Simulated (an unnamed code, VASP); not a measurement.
**One calculation of SiO2, two programs**

INCAR

```
SYSTEM = SiO2
PREC = Accurate
ENCUT = 520
EDIFF = 1E-6
ISMEAR = 0
SIGMA = 0.05
LREAL = .FALSE.
LASPH = .TRUE.
NELM = 80
ALGO = Normal
ISIF = 2
LWAVE = .FALSE.
LCHARG = .FALSE.
GGA = CA
NBANDS = 25
```

The input KPOINTS:

```
regular mesh
0
G
  6 6 8
  0 0 0
```

The input POSCAR:

```
SiO2
1.0
    4.1801000000      0.0000000000      0.0000000000
    0.0000000000      4.1801000000      0.0000000000
    0.0000000000      0.0000000000      2.9807000000
Si O
2 4
Direct
    0.5000000000      0.5000000000      0.5000000000
    0.0000000000      0.0000000000      0.0000000000
    0.6944252994      0.6944252994      0.0000000000
    0.1944252994      0.8055747006      0.5000000000
    0.3055747006      0.3055747006      0.0000000000
    0.8055747006      0.1944252994      0.5000000000
```

Input for the unnamed code:

```yaml
crystal:
  lattice:
    - [4.1801, 0.0, 0.0]
    - [0.0, 4.1801, 0.0]
    - [0.0, 0.0, 2.9807]
  atoms:
    - { symbol: Si, position: [0.5, 0.5, 0.5] }
    - { symbol: Si, position: [0.0, 0.0, 0.0] }
    - { symbol: O, position: [0.6944252994, 0.6944252994, 0.0] }
    - { symbol: O, position: [0.1944252994, 0.8055747006, 0.5] }
    - { symbol: O, position: [0.3055747006, 0.3055747006, 0.0] }
    - { symbol: O, position: [0.8055747006, 0.1944252994, 0.5] }
basis:
  ecutwfc: 520.0
kpoints:
  mp_grid: { grid: [6, 6, 8] }
hamiltonian:
  xc: lda
  pseudopotentials: { kind: paw, paw: { folder: soft_1 } }
scf:
  occupations: { method: gaussian, width: 0.05 }
output:
  forces: true
  stress: true
  eigenvalues: true
```

Alike in both runs: task single point; functional LDA; k mesh 6 × 6 × 8; occupations gaussian, width 0.05 eV; no spin polarisation.

|  | VASP | unnamed code |
| --- | --- | --- |
| version | VASP 6.6.1 | unnamed code |
| potentials or method | VASP PAW LDA potentials, release 64 (Si, O), cutoff 520 eV | scalar-relativistic, plane waves, PAW |
| valence electrons in the cell | 32 | 32 |

VASP gave:

* gap on the k mesh at the Fermi level (eV): 3.31
* least direct gap on the mesh (eV): 3.31
* rms of the force components (eV/Å): 0.135

**Question.** What did the unnamed code give for the same quantities?

**Answer.** gap on the k mesh at the Fermi level (eV): 3.31; least direct gap on the mesh (eV): 3.31; rms of the force components (eV/Å): 0.139.

LDA's correlation is that of Perdew and Zunger in VASP and of Perdew and Wang (1992) in the unnamed code. Atom by atom the forces differ by 0.004 eV/Å (rms over components).

How long it took:

|  | unnamed code | VASP |
| --- | --- | --- |
| wall time | 4.3 s | not given |
| run on | 2 threads | 1 core |
| processor | Arm Neoverse N1 | AMD EPYC 7R13 |
| launch command | `dft run input.yaml --threads 2 --pin off --max-ram 4096MiB --backend cpu --events-out ev --progress --plain --runs-dir out` | `mpirun -np 1 vasp_std > vasp.out` |

Each time is that of a single run on a host shared with other jobs, which can slow it. A run may also have computed things that aren't shown. The unnamed code was a development build.
